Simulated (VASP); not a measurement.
A run of VASP 6.6.1:

Contents of POSCAR:

```
NbB2
1.0
    3.1009647300      0.0000000000      0.0000000000
   -1.5504823700      2.6855142300      0.0000000000
    0.0000000000      0.0000000000      3.3273406400
Nb B
1 2
Direct
    0.0000000000      0.0000000000      0.0000000000
    0.3333333300      0.6666666700      0.5000000000
    0.6666666700      0.3333333300      0.5000000000
```

INCAR.step1

```
  PREC = Accurate
  ENCUT = 520
  ISMEAR = -1
  SIGMA = 0.1
  LREAL = False
  LASPH = True
  NELM = 60
  GGA = PE
  ALGO = Normal
  EDIFF = 1E-4
  LWAVE = True
  LCHARG = False
```

The input INCAR.step2:

```
  PREC = Accurate
  ENCUT = 520
  EDIFF = 1E-6
  ISMEAR = -1
  SIGMA = 0.1
  LREAL = False
  LASPH = True
  NELM = 60
  ALGO = Normal
  ISIF = 2
  LWAVE = False
  LCHARG = False
  METAGGA = R2SCAN
  LMIXTAU = True
  IBRION = 2
  NSW = 50
  EDIFFG = -0.01
  ISTART = 1
```

Contents of KPOINTS:

```
Automatic mesh
0
Gamma
  12 12 10
```

Potentials or basis: VASP PAW PBE potentials, release 64 (Nb_sv, B).

The run is started by

```sh
$ cat potpaw_PBE.64/Nb_sv/POTCAR potpaw_PBE.64/B/POTCAR > POTCAR
$ cp INCAR.step1 INCAR
$ mpirun -np 1 vasp_std > vasp.out
$ cp INCAR.step2 INCAR
$ mpirun -np 1 vasp_std > vasp.out
```

Hardware: 1 thread of Intel Xeon 8481C, on a shared host.

How long does it take, and how much memory?

It took 110 s on 1 thread of Intel Xeon 8481C, on a shared host, peak memory 0.18 GiB. Counts: k points 114, ion steps 1.
